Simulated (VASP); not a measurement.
# In15SnP16 (a cell with a defect) in VASP: single point with LDA

Aim: the single point of In15SnP16 (a cell with a defect) with LDA.

Everything below comes from runs of VASP 6.6.1. Logs are shortened: lines on timing, memory, paths and dates and some standing lists are left out, and cuts for length are marked.

## (1) The cell of the first run

The cell holds a defect, 32 atoms: a = 10.233 Å, b = 10.233 Å, c = 10.233 Å, α = 109.47°, β = 109.47°, γ = 109.47°.

## (2) Single point, LDA, collinear spin

Input file INCAR:

```
SYSTEM = In15SnP16
PREC = Accurate ; ENCUT = 400
EDIFF = 1E-6 ; ISMEAR = -1
SIGMA = 0.01 ; LREAL = Auto
LASPH = .TRUE. ; NELM = 200
ALGO = Normal ; ISIF = 2
LWAVE = .FALSE. ; LCHARG = .FALSE.
ISPIN = 2 ; MAGMOM = 0.01 0.01 0.01 0.01 0.01 0.01 0.01 0.01 0.01 0.01 0.01 0.01 0.01 0.01 0.01 0.11 0.01 0.07 0.01 0.01 0.07 0.07 0.01 0.01 0.01 0.01 0.07 0.01 0.01 0.01 0.01 0.01
LORBIT = 11 ; NUPDOWN = 1.0
GGA = CA ; NBANDS = 170
GGA_COMPAT = .FALSE.
```

Input file KPOINTS:

```
Automatic mesh
0
Gamma
  1 1 1
  0.25 0.25 0.25
```

Input file POSCAR:

```
In15SnP16
1.0
   -5.9082634705      5.9082634705     -5.9082634705
    5.9082634705      5.9082634705      5.9082634705
    5.9082634705     -5.9082634705     -5.9082634705
In Sn P
15 1 16
Direct
   -0.0011824074     -0.0012632543     -0.0030823637
   -0.0012047388      0.2496935808      0.7501902428
   -0.0011379591      0.5009928594      0.4994397915
   -0.0012558257      0.7471799339      0.2479147264
    0.2496520788     -0.0019520031      0.7501318935
    0.2497951170      0.5006266390      0.2479632976
    0.2501901919      0.7496104661     -0.0005144815
    0.5007913732     -0.0015059083      0.4991538585
    0.5011734647      0.2496486079      0.2479530559
    0.5012362753      0.5008371744      0.0014953608
    0.5011693016      0.7518910690      0.7501318917
    0.7478246018     -0.0014314500      0.2481121989
    0.7497581306      0.2495439392     -0.0009662901
    0.7522792826      0.5009677110      0.7506034244
    0.7499931535      0.7497853674      0.4992047621
    0.2500882818      0.2496864207      0.4992062792
   -0.0003182055     -0.0004619911      0.7476681528
   -0.0038032673      0.2497114824      0.4991144123
   -0.0004630041      0.4979107587      0.2489183512
    0.0016912223      0.7511818373      0.0005693962
    0.2496554561     -0.0043563363      0.4991216900
    0.2500321388      0.2496441951      0.2452928484
    0.2500304029      0.4997256551     -0.0020798060
    0.2501038642      0.7482021476      0.7496939391
    0.4986139031     -0.0004911288      0.2491494973
    0.4999532019      0.2494894660     -0.0023524157
    0.5037920713      0.5036402372      0.7531395377
    0.5000782828      0.7483823242      0.4989784738
    0.7511459419      0.0011451593      0.0004276951
    0.7485348277      0.2496155197      0.7492985025
    0.7486144874      0.4999787513      0.4993212957
    0.7513383189      0.7510091826      0.2507558174
```

Potentials or basis: VASP PAW LDA potentials, release 64 (In_d, Sn_d, P).

Command:

```console
> cat potpaw_LDA.64/In_d/POTCAR potpaw_LDA.64/Sn_d/POTCAR potpaw_LDA.64/P/POTCAR > POTCAR
> mpirun -np 1 vasp_std > vasp.out
```

OUTCAR:

```text
SYSTEM = In15SnP16
   PREC = Accurate
   ENCUT = 400
   EDIFF = 1E-6
   ISMEAR = -1
   LREAL = Auto
   LASPH = .TRUE.
   NELM = 200
   ISIF = 2
   ISPIN = 2
   LORBIT = 11
   NUPDOWN = 1.0
   GGA = CA

 ion  position               nearest neighbor table
   1  0.999  0.999  0.997-  29 2.55  20 2.56  17 2.56  22 2.56
   2  0.999  0.250  0.750-  17 2.55  23 2.56  30 2.56  18 2.56
   3  0.999  0.501  0.499-  24 2.55  19 2.56  31 2.56  18 2.56
   4  0.999  0.747  0.248-  32 2.55  20 2.56  19 2.56  21 2.56
   5  0.250  0.998  0.750-  17 2.55  26 2.56  24 2.56  21 2.56
   6  0.250  0.501  0.248-  19 2.56  28 2.56  23 2.56  22 2.56
[... 24 lines left out ...]
  31  0.749  0.500  0.499-  15 2.55   9 2.56  14 2.56   3 2.56
  32  0.751  0.751  0.251-  15 2.55  12 2.55   4 2.55  10 2.56

  LATTYP: Found a body centered cubic cell.
 ALAT       =    11.8165269410

  Lattice vectors:

 A1 = (  -5.9082634705,   5.9082634705,  -5.9082634705)
 A2 = (   5.9082634705,   5.9082634705,   5.9082634705)
 A3 = (   5.9082634705,  -5.9082634705,  -5.9082634705)

Analysis of symmetry for initial positions (statically):
=====================================================================
 Subroutine PRICEL returns:
 Original cell was already a primitive cell.

 Routine SETGRP: Setting up the symmetry group for a
 body centered cubic supercell.

 Subroutine GETGRP returns: Found  1 space group operations
 (whereof  1 operations were pure point group operations)
 out of a pool of 48 trial point group operations.

The static configuration has the point symmetry C_1 .

Analysis of symmetry for dynamics (positions and initial velocities):
=====================================================================
 Subroutine PRICEL returns:
 Original cell was already a primitive cell.

 Routine SETGRP: Setting up the symmetry group for a
 body centered cubic supercell.

 Subroutine GETGRP returns: Found  1 space group operations
 (whereof  1 operations were pure point group operations)
 out of a pool of 48 trial point group operations.

The dynamic configuration has the point symmetry C_1 .

Analysis of structural, dynamic, and magnetic symmetry:
=====================================================================
 Subroutine PRICEL returns:
 Original cell was already a primitive cell.

 Routine SETGRP: Setting up the symmetry group for a
 body centered cubic supercell.

 Subroutine GETGRP returns: Found  1 space group operations
 (whereof  1 operations were pure point group operations)
 out of a pool of 48 trial point group operations.

The overall configuration has the point symmetry C_1 .

 Subroutine INISYM returns: Found  1 space group operations
 (whereof  1 operations are pure point group operations),
 and found     1 'primitive' translations

----------------------------------------------------------------------------------------

                                     Primitive cell

  volume of cell :     824.9727

  direct lattice vectors                    reciprocal lattice vectors
    -5.908263470  5.908263470 -5.908263470     0.000000000  0.084627235 -0.084627235
     5.908263470  5.908263470  5.908263470     0.084627235  0.084627235  0.000000000
     5.908263470 -5.908263470 -5.908263470     0.084627235  0.000000000 -0.084627235

  length of vectors
    10.233412515 10.233412515 10.233412515     0.119680983  0.119680983  0.119680983

  position of ions in fractional coordinates (direct lattice)
     0.998817593  0.998736746  0.996917636
     0.998795261  0.249693581  0.750190243
     0.998862041  0.500992859  0.499439792
     0.998744174  0.747179934  0.247914726
     0.249652079  0.998047997  0.750131893
     0.249795117  0.500626639  0.247963298
[... 24 lines left out ...]
     0.748614487  0.499978751  0.499321296
     0.751338319  0.751009183  0.250755817

  ion indices of the primitive-cell ions
   primitive index   ion index
                 1           1
                 2           2
                 3           3
                 4           4
                 5           5
                 6           6
[... 24 lines left out ...]
                31          31
                32          32

----------------------------------------------------------------------------------------

 KPOINTS: Automatic mesh

Automatic generation of k-mesh.
 Grid dimensions read from file:
 generate k-points for:    1    1    1

 Generating k-lattice:

  Cartesian coordinates                     Fractional coordinates (reciprocal lattice)
     0.000000000  0.084627235 -0.084627235     1.000000000  0.000000000  0.000000000
     0.084627235  0.084627235  0.000000000     0.000000000  1.000000000  0.000000000
     0.084627235  0.000000000 -0.084627235     0.000000000  0.000000000  1.000000000

  Length of vectors
     0.119680983  0.119680983  0.119680983

  Shift w.r.t. Gamma in fractional coordinates (k-lattice)
     0.250000000  0.250000000  0.250000000

 Subroutine IBZKPT returns following result:
 ===========================================

 Found      1 irreducible k-points:

 Following reciprocal coordinates:
            Coordinates               Weight
  0.250000  0.250000  0.250000      2.000000
   k-points           NKPTS =      1   k-points in BZ     NKDIM =      1   number of bands    NBANDS=    170
   number of dos      NEDOS =    301   number of ions     NIONS =     32
   total plane-waves  NPLWV = 343000
   dimension x,y,z NGX =    70 NGY =   70 NGZ =   70
   dimension x,y,z NGXF=   140 NGYF=  140 NGZF=  140
   ions per type =              15   1  16
   NGX,Y,Z   is equivalent  to a cutoff of  11.37, 11.37, 11.37 a.u.
   NGXF,Y,Z  is equivalent  to a cutoff of  22.74, 22.74, 22.74 a.u.
 SYSTEM =  In15SnP16
   PREC   = accura    normal or accurate (medium, high low for compatibility)
   ISTART =      0    job   : 0-new  1-cont  2-samecut
   ICHARG =      2    charge: 1-file 2-atom 10-const
   ISPIN  =      2    spin polarized calculation?
   LNONCOLLINEAR =      F non collinear calculations
   LSORBIT =      F    spin-orbit coupling
   LASPH  =      T    aspherical Exc in radial PAW
   ENCUT  =  400.0 eV  29.40 Ry    5.42 a.u.  16.69 16.69 16.69*2*pi/ulx,y,z
   NELM   =    200;   NELMIN=  2; NELMDL= -5     # of ELM steps
   EDIFF  = 0.1E-05   stopping-criterion for ELM
   LREAL  =      T    real-space projection
   EDIFFG = 0.1E-04   stopping-criterion for IOM
   NSW    =      0    number of steps for IOM
   IBRION =     -1    ionic relax: 0-MD 1-quasi-New 2-CG
   NFREE  =      0    steps in history (QN), initial steepest desc. (CG)
   ISIF   =      2    stress and relaxation
   ISYM   =      2    0-nonsym 1-usesym 2-fastsym
   POTIM  = 0.5000    time-step for ionic-motion
   TEBEG  =    0.0;   TEEND  =   0.0 temperature during run
   PSTRESS=    0.0 pullay stress
   NELECT =     289.0000    total number of electrons
   NUPDOWN=       1.0000    fix difference up-down
   EMIN   =  10.00;   EMAX   =-10.00  energy-range for DOS
   EFERMI =   0.00;   METHOD = LEGACY
   ISMEAR =    -1;   SIGMA  =   0.01  broadening in eV -4-tet -1-fermi 0-gaus
   EFERMI_NEDOS =   21; number of points for ismear=-14 and -15
   IALGO  =     38    algorithm
   IMIX   =      4    mixing-type and parameters
     AMIX     =   0.40;   BMIX     =  1.00
     AMIX_MAG =   1.60;   BMIX_MAG =  1.00
  volume/ion in A,a.u.               =      25.78       173.97
  Fermi-wavevector in a.u.,A,eV,Ry     =   1.154058  2.180853 18.120914  1.331850
  Thomas-Fermi vector in A             =   2.290697
   LORBIT       =     11    0 simple, 1 ext, 2 COOP (PROOUT), +10 PAW based schemes
   GGA     = CA    functional components
   LHFCALC =     F    Hartree Fock is set to
   AEXX    =    0.0000 exact exchange contribution
   IVDW    =     0    specifies the selected vdW correction
   LEPSILON=     F    determine dielectric tensor
   LRPA    =     F    only Hartree local field effects (RPA)
 spin polarized calculation
  energy-cutoff  :      400.00
  volume of cell :      824.97
 maximum number of plane-waves:     14996
 NGX is ok and might be reduce to    70
   NGX = 33   NGY = 33   NGZ = 33

 number of electron     289.0000056 magnetization       1.0000019

 Free energy of the ion-electron system (eV)
  ---------------------------------------------------
  ext. energy  EPLUGINS =         0.00000000
  ---------------------------------------------------
  free energy    TOTEN  =      -153.02673754 eV

  energy without entropy =     -153.02673754  energy(sigma->0) =     -153.02673754

 E-fermi :   4.5808     XC(G=0):  -9.5071

 val. band max:        5.8841405495   @ k =   0.2500   0.2500   0.2500
 cond. band min:       5.9616217134   @ k =   0.2500   0.2500   0.2500
 fundamental gap:      0.0774811639
 Fermi energy:         6.0928081323

 spin component 1

 k-point     1 :       0.2500    0.2500    0.2500
  band No.  band energies     occupation
      1     -16.2738      1.00000
      2     -16.2737      1.00000
      3     -16.2736      1.00000
      4     -16.2324      1.00000
      5     -16.2323      1.00000
      6      -9.4799      1.00000
[... 148 lines left out ...]
    155       7.1750      0.00000
    156       7.1758      0.00000
 Fermi energy:         4.5808140486

 spin component 2

 k-point     1 :       0.2500    0.2500    0.2500
  band No.  band energies     occupation
      1     -16.2342      1.00000
      2     -16.2341      1.00000
      3     -16.2340      1.00000
      4     -16.1917      1.00000
      5     -16.1917      1.00000
      6      -9.4754      1.00000
[... 148 lines left out ...]
    155       7.1918      0.00000
    156       7.1926      0.00000
 [bands above 156 left out]

------------------------ aborting loop because EDIFF is reached ----------------------------------------

  FORCE on cell =-STRESS in cart. coord.  units (eV):
  Direction    XX          YY          ZZ          XY          YZ          ZX
  --------------------------------------------------------------------------------------
  -------------------------------------------------------------------------------------
  Total       -9.6604391     -9.6510807     -9.6587605      0.0119363      0.0169403     -0.0194952
  in kB      -18.7615147    -18.7433396    -18.7582545      0.0231814      0.0328997     -0.0378616
  external PRESSURE =     -18.7543696 kB  Pullay stress =       0.0000000 kB

 VOLUME and BASIS-vectors are now :
 -----------------------------------------------------------------------------
  energy-cutoff  :      400.00
  volume of cell :      824.97
      direct lattice vectors                 reciprocal lattice vectors
    -5.908263470  5.908263470 -5.908263470     0.000000000  0.084627235 -0.084627235
     5.908263470  5.908263470  5.908263470     0.084627235  0.084627235  0.000000000
     5.908263470 -5.908263470 -5.908263470     0.084627235  0.000000000 -0.084627235

 POSITION                                       TOTAL-FORCE (eV/Angst)
 -----------------------------------------------------------------------------------
      5.88957      5.91203     -5.89053        -0.002375     -0.009543     -0.003864
      0.00643      2.94408     -8.85821         0.001572      0.001614     -0.000980
      0.00928      5.91072     -5.89236        -0.008385     -0.000539      0.001634
     -0.02156      8.85063     -2.95105        -0.000026      0.002623      0.004153
      8.85370      2.93976     -0.01026         0.009426      0.006856     -0.003013
      2.94701      2.96866      0.01695         0.005759     -0.000501     -0.001669
[... 24 lines left out ...]
      1.48112      4.42690     -4.41913        -0.001958      0.000822      0.000600
      1.47959      7.39473     -1.48348        -0.003856     -0.001939      0.001569
 -----------------------------------------------------------------------------------
    total drift:                                0.000440      0.000595      0.000681

  FREE ENERGIE OF THE ION-ELECTRON SYSTEM (eV)
  ---------------------------------------------------
  free  energy   TOTEN  =      -153.0267375420 eV

  energy  without entropy=     -153.0267375416  energy(sigma->0) =     -153.02673754

 total charge

# of ion       s       p       d       tot
------------------------------------------
    1        0.839   0.764   9.894  11.497
    2        0.839   0.764   9.894  11.496
    3        0.839   0.764   9.894  11.496
    4        0.839   0.764   9.894  11.497
    5        0.839   0.764   9.894  11.496
    6        0.839   0.764   9.894  11.497
[... 24 lines left out ...]
   31        1.029   1.484   0.000   2.513
   32        1.029   1.484   0.000   2.513
--------------------------------------------------
tot         30.320  36.226 158.425 224.971

 magnetization (x)

# of ion       s       p       d       tot
------------------------------------------
    1        0.007   0.003   0.001   0.010
    2        0.007   0.003   0.001   0.010
    3        0.007   0.003   0.001   0.010
    4        0.007   0.003   0.001   0.010
    5        0.007   0.003   0.001   0.010
    6        0.007   0.003   0.001   0.010
[... 24 lines left out ...]
   31        0.003   0.003   0.000   0.005
   32        0.003   0.003   0.000   0.006
--------------------------------------------------
tot          0.325   0.209   0.010   0.543
```

Run time: 9 min. Hardware: 1 thread of Intel Xeon Platinum 8259CL at 2.50GHz (Skylake/Cascade Lake), shared host; peak memory 0.65 GiB.

Results:

- Free energy: -153.0267 eV
- Pressure: -1.9 GPa
- Largest force: 0.012 eV/Å
- Net moment: 1.00 μB per cell
- Site moments: In +0.01; Sn +0.12; P +0.01, +0.05 (each value once) μB
- Valence electrons inside the program's atomic spheres: In 11.50; Sn 12.31; P 2.51

Forces in eV/Å, atoms in the order of the input:
```
In  -0.002 -0.010 -0.004
In   0.002  0.002 -0.001
In  -0.008 -0.001  0.002
In   0.000  0.003  0.004
In   0.009  0.007 -0.003
In   0.006 -0.001 -0.002
In   0.002 -0.001  0.003
In   0.002  0.008 -0.002
In   0.003 -0.001 -0.005
In   0.002 -0.007  0.001
In   0.005 -0.002  0.005
In  -0.002 -0.001  0.002
In   0.000  0.001 -0.001
In  -0.007  0.002  0.003
In  -0.001 -0.004 -0.001
Sn   0.001 -0.003  0.004
P   -0.003 -0.003 -0.003
P    0.007 -0.003  0.002
P    0.004  0.005 -0.001
P   -0.001 -0.005  0.000
P   -0.005 -0.002 -0.007
P   -0.002  0.004  0.001
P    0.004 -0.001  0.005
P   -0.001  0.009  0.009
P   -0.002  0.002  0.005
P   -0.001 -0.001 -0.003
P   -0.004  0.006 -0.008
P    0.001 -0.004 -0.003
P   -0.002  0.001 -0.001
P    0.001  0.003 -0.004
P   -0.002  0.001  0.001
P   -0.004 -0.002  0.002
```

Caveat: the k points lie up to 0.75 Å⁻¹ apart; spin-orbit coupling is left out, which moves the levels of the heavy elements; the total moment is fixed, so each spin has its own Fermi level and the state may be an excited one.
